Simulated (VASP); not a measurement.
# ZrNb2N4 (P-3m1) in VASP: single point with PBE

Aim: the single point of ZrNb2N4 with PBE.

Everything below comes from runs of VASP 6.6.1. Logs are shortened: lines on timing, memory, paths and dates and some standing lists are left out, and cuts for length are marked.

## Step 1: The cell of the first run

It takes space group P-3m1 (No. 164, trigonal). Conventional cell: a = 3.090 Å, b = 3.090 Å, c = 11.374 Å, α = 90.00°, β = 90.00°, γ = 120.00°. Within 3.1 Å of Zr (site symmetry -3m) lie 6 N at 2.27 Å and 2 Nb at 3.00 Å and 6 Zr at 3.09 Å. Within 2.7 Å of Nb (site symmetry 3m) lie 6 N at 2.03 to 2.39 Å. Within 3.1 Å of N (site symmetry 3m) lie 3 Zr at 2.27 Å and 3 Nb at 2.39 Å and 7 N at 2.55 to 3.09 Å. Within 2.7 Å of N (site symmetry 3m) lie 3 Nb at 2.03 Å and 1 N at 2.55 Å.

The cell was generated, and may not be a known phase.

## Step 2: Single point, PBE

File INCAR:

```
PREC = Accurate
ENCUT = 600
EDIFF = 1E-6
ISMEAR = 0
SIGMA = 0.15
LREAL = F
LASPH = T
NELM = 120
ALGO = Normal
ISIF = 2
LWAVE = F
LCHARG = T
GGA = PE
LELF = T
LVHAR = T
NBANDS = 38
GGA_COMPAT = F
```

File KPOINTS:

```
regular mesh
0
Gamma
  5 5 1
```

File POSCAR:

```
ZrNb2N4
1.0
    3.0904565149      0.0000000000      0.0000000000
   -1.5452282575      2.6764138512      0.0000000000
    0.0000000000      0.0000000000     11.3740050486
Zr Nb N
1 2 4
Direct
    0.0000000000      0.0000000000      0.5000000000
    0.0000000000      0.0000000000      0.2362731721
    0.0000000000      0.0000000000      0.7637268279
    0.3333333333      0.6666666667      0.3761838915
    0.6666666667      0.3333333333      0.6238161085
    0.6666666667      0.3333333333      0.8483698513
    0.3333333333      0.6666666667      0.1516301487
```

Potentials or basis: VASP PAW PBE potentials, release 64 (Zr_sv, Nb_sv, N).

On the command line:

```
$ cat potpaw_PBE.64/Zr_sv/POTCAR potpaw_PBE.64/Nb_sv/POTCAR potpaw_PBE.64/N/POTCAR > POTCAR
$ mpirun -np 1 vasp_std > vasp.out
```

OUTCAR:

```text
PREC = Accurate
   ENCUT = 600
   EDIFF = 1E-6
   ISMEAR = 0
   LREAL = F
   LASPH = T
   NELM = 120
   ISIF = 2
   GGA = PE

 ion  position               nearest neighbor table
   1  0.000  0.000  0.500-   4 2.27   5 2.27   5 2.27   4 2.27   5 2.27   4 2.27   2 3.00   3 3.00

   2  0.000  0.000  0.236-   7 2.03   7 2.03   7 2.03   4 2.39   4 2.39   4 2.39   1 3.00
   3  0.000  0.000  0.764-   6 2.03   6 2.03   6 2.03   5 2.39   5 2.39   5 2.39   1 3.00
   4  0.333  0.667  0.376-   1 2.27   1 2.27   1 2.27   2 2.39   2 2.39   2 2.39
   5  0.667  0.333  0.624-   1 2.27   1 2.27   1 2.27   3 2.39   3 2.39   3 2.39
   6  0.667  0.333  0.848-   3 2.03   3 2.03   3 2.03
   7  0.333  0.667  0.152-   2 2.03   2 2.03   2 2.03

  LATTYP: Found a hexagonal cell.
 ALAT       =     3.0904565149
 C/A-ratio  =     3.6803640478

  Lattice vectors:

 A1 = (   3.0904565149,   0.0000000000,   0.0000000000)
 A2 = (  -1.5452282575,   2.6764138512,   0.0000000000)
 A3 = (   0.0000000000,   0.0000000000,  11.3740050486)

Analysis of symmetry for initial positions (statically):
=====================================================================
 Subroutine PRICEL returns:
 Original cell was already a primitive cell.

 Routine SETGRP: Setting up the symmetry group for a
 hexagonal supercell.

 Subroutine GETGRP returns: Found 12 space group operations
 (whereof 12 operations were pure point group operations)
 out of a pool of 24 trial point group operations.

The static configuration has the point symmetry D_3d.

Analysis of symmetry for dynamics (positions and initial velocities):
=====================================================================
 Subroutine PRICEL returns:
 Original cell was already a primitive cell.

 Routine SETGRP: Setting up the symmetry group for a
 hexagonal supercell.

 Subroutine GETGRP returns: Found 12 space group operations
 (whereof 12 operations were pure point group operations)
 out of a pool of 24 trial point group operations.

The dynamic configuration has the point symmetry D_3d.

 Subroutine INISYM returns: Found 12 space group operations
 (whereof 12 operations are pure point group operations),
 and found     1 'primitive' translations

----------------------------------------------------------------------------------------

                                     Primitive cell

  volume of cell :      94.0783

  direct lattice vectors                    reciprocal lattice vectors
     3.090456515  0.000000000  0.000000000     0.323576790  0.186817147  0.000000000
    -1.545228258  2.676413851  0.000000000     0.000000000  0.373634294  0.000000000
     0.000000000  0.000000000 11.374005049     0.000000000  0.000000000  0.087919778

  length of vectors
     3.090456515  3.090456515 11.374005049     0.373634294  0.373634294  0.087919778

  position of ions in fractional coordinates (direct lattice)
     0.000000000  0.000000000  0.500000000
     0.000000000  0.000000000  0.236273172
     0.000000000  0.000000000  0.763726828
     0.333333333  0.666666667  0.376183891
     0.666666667  0.333333333  0.623816109
     0.666666667  0.333333333  0.848369851
     0.333333333  0.666666667  0.151630149

  ion indices of the primitive-cell ions
   primitive index   ion index
                 1           1
                 2           2
                 3           3
                 4           4
                 5           5
                 6           6
                 7           7

----------------------------------------------------------------------------------------

 KPOINTS: regular mesh

Automatic generation of k-mesh.
 Grid dimensions read from file:
 generate k-points for:    5    5    1

 Generating k-lattice:

  Cartesian coordinates                     Fractional coordinates (reciprocal lattice)
     0.064715358  0.037363429  0.000000000     0.200000000 -0.000000000  0.000000000
     0.000000000  0.074726859  0.000000000     0.000000000  0.200000000  0.000000000
     0.000000000  0.000000000  0.087919778     0.000000000  0.000000000  1.000000000

  Length of vectors
     0.074726859  0.074726859  0.087919778

  Shift w.r.t. Gamma in fractional coordinates (k-lattice)
     0.000000000  0.000000000  0.000000000

 Subroutine IBZKPT returns following result:
 ===========================================

 Found      5 irreducible k-points:

 Following reciprocal coordinates:
            Coordinates               Weight
  0.000000  0.000000  0.000000      1.000000
  0.200000 -0.000000  0.000000      6.000000
  0.400000  0.000000  0.000000      6.000000
  0.200000  0.200000  0.000000      6.000000
  0.400000  0.200000  0.000000      6.000000
   k-points           NKPTS =      5   k-points in BZ     NKDIM =      5   number of bands    NBANDS=     38
   number of dos      NEDOS =    301   number of ions     NIONS =      7
   total plane-waves  NPLWV =  75264
   dimension x,y,z NGX =    28 NGY =   28 NGZ =   96
   dimension x,y,z NGXF=    56 NGYF=   56 NGZF=  192
   ions per type =               1   2   4
   NGX,Y,Z   is equivalent  to a cutoff of  15.06, 15.06, 14.03 a.u.
   NGXF,Y,Z  is equivalent  to a cutoff of  30.12, 30.12, 28.06 a.u.
 SYSTEM =  unknown system
   PREC   = accura    normal or accurate (medium, high low for compatibility)
   ISTART =      0    job   : 0-new  1-cont  2-samecut
   ICHARG =      2    charge: 1-file 2-atom 10-const
   ISPIN  =      1    spin polarized calculation?
   LNONCOLLINEAR =      F non collinear calculations
   LSORBIT =      F    spin-orbit coupling
   LASPH  =      T    aspherical Exc in radial PAW
   ENCUT  =  600.0 eV  44.10 Ry    6.64 a.u.   6.17  6.17 22.72*2*pi/ulx,y,z
   NELM   =    120;   NELMIN=  2; NELMDL= -5     # of ELM steps
   EDIFF  = 0.1E-05   stopping-criterion for ELM
   LREAL  =      F    real-space projection
[... 7 lines left out ...]
   TEBEG  =    0.0;   TEEND  =   0.0 temperature during run
   PSTRESS=    0.0 pullay stress
   NELECT =      58.0000    total number of electrons
   NUPDOWN=      -1.0000    fix difference up-down
   EMIN   =  10.00;   EMAX   =-10.00  energy-range for DOS
   EFERMI =   0.00;   METHOD = LEGACY
   ISMEAR =     0;   SIGMA  =   0.15  broadening in eV -4-tet -1-fermi 0-gaus
   EFERMI_NEDOS =   21; number of points for ismear=-14 and -15
   IALGO  =     38    algorithm
   IMIX   =      4    mixing-type and parameters
     AMIX     =   0.40;   BMIX     =  1.00
     AMIX_MAG =   1.60;   BMIX_MAG =  1.00
  volume/ion in A,a.u.               =      13.44        90.70
  Fermi-wavevector in a.u.,A,eV,Ry     =   1.393331  2.633014 26.413970  1.941372
  Thomas-Fermi vector in A             =   2.516988
   LORBIT       =      0    0 simple, 1 ext, 2 COOP (PROOUT), +10 PAW based schemes
   GGA     = PE    functional components
   LHFCALC =     F    Hartree Fock is set to
   AEXX    =    0.0000 exact exchange contribution
   IVDW    =     0    specifies the selected vdW correction
   LEPSILON=     F    determine dielectric tensor
   LRPA    =     F    only Hartree local field effects (RPA)
 non-spin polarized calculation
 Gauss-broadening in eV      SIGMA  =   0.15
  energy-cutoff  :      600.00
  volume of cell :       94.08
 maximum number of plane-waves:      3165
 NGX is ok and might be reduce to    28

 number of electron      58.0000002 magnetization

 Free energy of the ion-electron system (eV)
  ---------------------------------------------------
  ext. energy  EPLUGINS =         0.00000000
  ---------------------------------------------------
  free energy    TOTEN  =       -67.72223657 eV

  energy without entropy =      -67.66145337  energy(sigma->0) =      -67.69184497

 E-fermi :   8.1035     XC(G=0): -11.1487

 val. band max:        8.0656196314   @ k =   0.2000   0.2000   0.0000
 cond. band min:       8.1242649347   @ k =   0.2000  -0.0000   0.0000
 fundamental gap:      0.0586453033
 Fermi energy:         8.1035119715

 k-point     1 :       0.0000    0.0000    0.0000
  band No.  band energies     occupation
      1     -47.7690      2.00000
      2     -47.7690      2.00000
      3     -41.1787      2.00000
      4     -23.9807      2.00000
      5     -23.9642      2.00000
      6     -23.4764      2.00000
[... 30 lines left out ...]
     37      11.1017      0.00000
     38      11.6338      0.00000

 k-point     2 :       0.2000   -0.0000    0.0000
  band No.  band energies     occupation
      1     -47.7360      2.00000
      2     -47.7359      2.00000
      3     -41.1243      2.00000
      4     -23.9309      2.00000
      5     -23.9174      2.00000
      6     -23.7703      2.00000
[... 30 lines left out ...]
     37      11.3686      0.00000
     38      12.1215      0.00000

 k-point     3 :       0.4000    0.0000    0.0000
  band No.  band energies     occupation
      1     -47.6820      2.00000
      2     -47.6819      2.00000
      3     -41.0347      2.00000
      4     -24.2404      2.00000
      5     -24.2399      2.00000
      6     -23.8264      2.00000
[... 30 lines left out ...]
     37      11.9797      0.00000
     38      12.3961      0.00000

 k-point     4 :       0.2000    0.2000    0.0000
  band No.  band energies     occupation
      1     -47.6924      2.00000
      2     -47.6923      2.00000
      3     -41.0520      2.00000
      4     -24.0857      2.00000
      5     -24.0854      2.00000
      6     -23.8419      2.00000
[... 30 lines left out ...]
     37      11.7983      0.00000
     38      12.1470      0.00000

 k-point     5 :       0.4000    0.2000    0.0000
  band No.  band energies     occupation
      1     -47.6652      2.00000
      2     -47.6651      2.00000
      3     -41.0068      2.00000
      4     -24.2254      2.00000
      5     -24.2250      2.00000
      6     -23.8370      2.00000
[... 30 lines left out ...]
     37      11.9621      0.00000
     38      12.3773      0.00000

------------------------ aborting loop because EDIFF is reached ----------------------------------------

  FORCE on cell =-STRESS in cart. coord.  units (eV):
  Direction    XX          YY          ZZ          XY          YZ          ZX
  --------------------------------------------------------------------------------------
  -------------------------------------------------------------------------------------
  Total       -0.1872174     -0.1872174      0.0661559      0.0000000      0.0000000      0.0000000
  in kB       -3.1883613     -3.1883613      1.1266515      0.0000000      0.0000000      0.0000000
  external PRESSURE =      -1.7500237 kB  Pullay stress =       0.0000000 kB

 VOLUME and BASIS-vectors are now :
 -----------------------------------------------------------------------------
  energy-cutoff  :      600.00
  volume of cell :       94.08
      direct lattice vectors                 reciprocal lattice vectors
     3.090456515  0.000000000  0.000000000     0.323576790  0.186817147  0.000000000
    -1.545228258  2.676413851  0.000000000     0.000000000  0.373634294  0.000000000
     0.000000000  0.000000000 11.374005049     0.000000000  0.000000000  0.087919778

 POSITION                                       TOTAL-FORCE (eV/Angst)
 -----------------------------------------------------------------------------------
      0.00000      0.00000      5.68700        -0.000000      0.000000      0.000000
      0.00000      0.00000      2.68737         0.000000     -0.000000      0.001128
      0.00000      0.00000      8.68663        -0.000000      0.000000     -0.001128
     -0.00000      1.78428      4.27872         0.000000      0.000000     -0.025819
      1.54523      0.89214      7.09529        -0.000000     -0.000000      0.025819
      1.54523      0.89214      9.64936        -0.000000      0.000000     -0.003811
     -0.00000      1.78428      1.72464         0.000000      0.000000      0.003811
 -----------------------------------------------------------------------------------
    total drift:                               -0.000000      0.000000      0.000000

  FREE ENERGIE OF THE ION-ELECTRON SYSTEM (eV)
  ---------------------------------------------------
  free  energy   TOTEN  =       -67.7222365667 eV

  energy  without entropy=      -67.6614533687  energy(sigma->0) =      -67.69184497
```

Run time: 55 s. Hardware: 1 thread of Intel Xeon (Emerald Rapids), shared host; peak memory 0.26 GiB.

Results:

| Quantity | Value |
| --- | --- |
| Free energy | -67.7222 eV |
| Pressure | -0.2 GPa |
| Largest force | 0.026 eV/Å |
| Band gap on the k mesh | zero (bands 29 and 30 overlap by 0.74 eV) |

Forces in eV/Å, atoms in the order of the input:
```
Zr   0.000  0.000  0.000
Nb   0.000  0.000  0.001
Nb   0.000  0.000 -0.001
N    0.000  0.000 -0.026
N    0.000  0.000  0.026
N    0.000  0.000 -0.004
N    0.000  0.000  0.004
```

Stress tensor (GPa, compression positive):
```
-0.32  0.00  0.00
 0.00 -0.32  0.00
 0.00  0.00  0.11
```

Caveat: the k points lie up to 0.55 Å⁻¹ apart, too coarse for converged energies and pressures of a metal.

The gap in the log of VASP goes by the Fermi energy; the results here count the filled bands.